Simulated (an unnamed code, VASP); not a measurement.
# SnSe2 in VASP and in the unnamed code

File POSCAR:

```
SnSe2
1.0
    3.8351924853      0.0000000000      0.0000000000
   -1.9175962427      3.2383397676      0.0000000000
    0.0000000000      0.0000000000     30.0650267632
Sn Se
1 2
Direct
    0.0000000000      0.0000000000      0.2993511388
    0.3340841082      0.6681682165      0.3522035442
    0.6659158918      0.3318317835      0.2464987334
```

Contents of INCAR.step1:

```
SYSTEM = SnSe2
PREC = Accurate
ENCUT = 520
ISMEAR = 0
SIGMA = 0.01
LREAL = .FALSE.
LASPH = .TRUE.
NELM = 60
LDIPOL = .TRUE.
IDIPOL = 3
DIPOL = 0.5 0.5 0.299
NBANDS = 20
GGA = PE
ALGO = Normal
EDIFF = 1E-4
LWAVE = .TRUE.
LCHARG = .FALSE.
```

File INCAR.step2:

```
SYSTEM = SnSe2
PREC = Accurate
ENCUT = 520
EDIFF = 1E-6
ISMEAR = 0
SIGMA = 0.01
LREAL = .FALSE.
LASPH = .TRUE.
NELM = 60
ALGO = Normal
ISIF = 2
LWAVE = .FALSE.
LCHARG = .TRUE.
LDIPOL = .TRUE.
IDIPOL = 3
DIPOL = 0.5 0.5 0.299
METAGGA = R2SCAN
LMIXTAU = .TRUE.
LELF = .TRUE.
LVHAR = .TRUE.
LVACPOTAV = .TRUE.
NBANDS = 20
ISTART = 1
```

The input KPOINTS:

```
Automatic mesh
0
G
  12 12 1
  0 0 0
```

Input for the unnamed code:

```yaml
crystal:
  lattice:
    - [3.8351924853, 0.0, 0.0]
    - [-1.9175962427, 3.2383397676, 0.0]
    - [0.0, 0.0, 30.0650267632]
  atoms:
    - { symbol: Sn, position: [0.0, 0.0, 0.2993511388] }
    - { symbol: Se, position: [0.3340841082, 0.6681682165, 0.3522035442] }
    - { symbol: Se, position: [0.6659158918, 0.3318317835, 0.2464987334] }
  periodic: [true, true, false]
kpoints:
  mp_grid: { grid: [12, 12, 1] }
  band_path:
    path:
      - [0.0, 0.0, 0.0]
      - [0.5, 0.0, 0.0]
      - [0.3333333333, 0.3333333333, 0.0]
      - [-0.125, 0.002604, 0.0]
      - [0.0, 0.5, 0.0]
    npoints: 1
hamiltonian:
  xc: r2scan
scf:
  occupations: { method: fixed }
  n_extra_bands: 4
output:
  forces: true
  stress: true
  eigenvalues: true
```

Change from the starting cell: uniaxial_y strain -2.5%.

Alike in both runs: task single point; functional r2SCAN; k mesh 12 × 12 × 1; no spin polarisation.

|  | VASP | unnamed code |
| --- | --- | --- |
| version | VASP 6.6.1 | unnamed code |
| potentials or method | VASP PAW PBE potentials, release 64 (Sn_d, Se) | plane waves, PAW |
| plane-wave cutoff (eV) | 520 | 500 |
| occupations | gaussian, width 0.01 eV | fixed |
| valence electrons in the cell | 26 | 46 |

```csv
,VASP,unnamed code,unnamed code less VASP
gap on the k mesh at the Fermi level (eV),0.93,0.93,-0.003
rms of the force components (eV/Å),0.006,0.001,-0.0053
```

VASP's potentials were made for PBE, not for r2SCAN. Atom by atom the forces differ by 0.007 eV/Å (rms over components). VASP's potentials hold 26 valence electrons a cell and the unnamed code's 46, so a difference there can come from the potentials and not from the codes.

Time and hardware:

- unnamed code: 11 s of wall time on 4 threads of an Intel Xeon 6975P-C (Granite Rapids), started by `dft run input.yaml --threads 4 --pin off --max-ram 5529MiB --backend cpu --events-out ev --progress --plain --runs-dir out`.

Each run was timed once on a host shared with other jobs, which can slow it. A time includes anything else that the run computed. The unnamed code was a development build.
